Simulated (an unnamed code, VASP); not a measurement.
# Two plane-wave programs on SnO

File INCAR:

```
SYSTEM = SnO
PREC     = Accurate       ! precision mode
ENCUT    = 520            ! plane-wave cutoff, eV
EDIFF    = 1E-6           ! SCF threshold, eV
ISMEAR   = 0              ! smearing method
SIGMA    = 0.05           ! smearing width, eV
LREAL    = .FALSE.        ! projectors in reciprocal space
LASPH    = .TRUE.         ! aspherical terms in the spheres
NELM     = 80             ! most SCF steps
ALGO     = Normal         ! electronic algorithm
ISIF     = 2              ! what is computed and relaxed
LWAVE    = .FALSE.        ! write WAVECAR
LCHARG   = .FALSE.        ! write CHGCAR
GGA      = PS             ! functional
NBANDS   = 28             ! bands
```

File KPOINTS:

```
Automatic mesh
0
G
  8 6 6
  0 0 0
```

File POSCAR:

```
SnO
1.0
    3.6905055000      0.0000000000      0.0000000000
    0.0000000000      5.6741040000      0.0000000000
    0.0000000000      0.0000000000      4.2219700000
Sn O
2 2
Direct
    0.0000000000      0.2319090000      0.5131440000
    0.5000000000      0.7680910000      0.0131440000
    0.0000000000      0.8912500000      0.7368570000
    0.5000000000      0.1087500000      0.2368570000
```

Input for the unnamed code:

```yaml
crystal:
  lattice:
    - [3.6905055, 0.0, 0.0]
    - [0.0, 5.674104, 0.0]
    - [0.0, 0.0, 4.22197]
  atoms:
    - { symbol: Sn, position: [0.0, 0.231909, 0.513144] }
    - { symbol: Sn, position: [0.5, 0.768091, 0.013144] }
    - { symbol: O, position: [0.0, 0.89125, 0.736857] }
    - { symbol: O, position: [0.5, 0.10875, 0.236857] }
basis:
  ecutwfc: 420
kpoints:
  mp_grid: { grid: [8, 6, 6] }
hamiltonian:
  xc: pbesol
scf:
  occupations: { method: gaussian, width: 0.05 }
output:
  forces: true
  stress: true
  eigenvalues: true
```

Change from the starting cell: strain +0.1000 x Voigt [1, 0, 0, 0, 0, 0], atoms carried along.

Alike in both runs: task single point; functional PBEsol; k mesh 8 × 6 × 6; occupations gaussian, width 0.05 eV; no spin polarisation.

|  | VASP | unnamed code |
| --- | --- | --- |
| version | VASP 6.6.1 | unnamed code |
| potentials or method | VASP PAW PBE potentials, release 64 (Sn_d, O) | scalar-relativistic, plane waves, PAW |
| plane-wave cutoff (eV) | 520 | 420 |
| valence electrons in the cell | 40 | 40 |

VASP gave:

| Quantity | Value |
| --- | --- |
| gap on the k mesh at the Fermi level (eV) | 1.32 |
| least direct gap on the mesh (eV) | 2.12 |
| pressure (GPa) | -8.5 |
| traceless stress, the component that is largest in VASP (GPa) | -4.19 |
| rms of the force components (eV/Å) | 0.558 |

What did the unnamed code give for the same quantities?

gap on the k mesh at the Fermi level (eV): 1.33; least direct gap on the mesh (eV): 2.13; pressure (GPa): -8.7; traceless stress, the component that is largest in VASP (GPa): -4.18; rms of the force components (eV/Å): 0.582.

VASP's potentials were made for PBE, not for PBEsol. Atom by atom the forces differ by 0.026 eV/Å (rms over components). With one functional, cell and mesh, what is left measures potentials, basis and numerics.

Run times:

- unnamed code: 9 s of wall time on 1 thread of an Intel Xeon Platinum 8488C (Sapphire Rapids), started by `dft run input.yaml --threads 1 --pin off --max-ram 2560MiB --backend cpu --events-out ev --progress --plain --runs-dir out`.

Each run was timed once on a shared host, so it is rough. A run may also have computed things that aren't shown. The unnamed code was a development build.
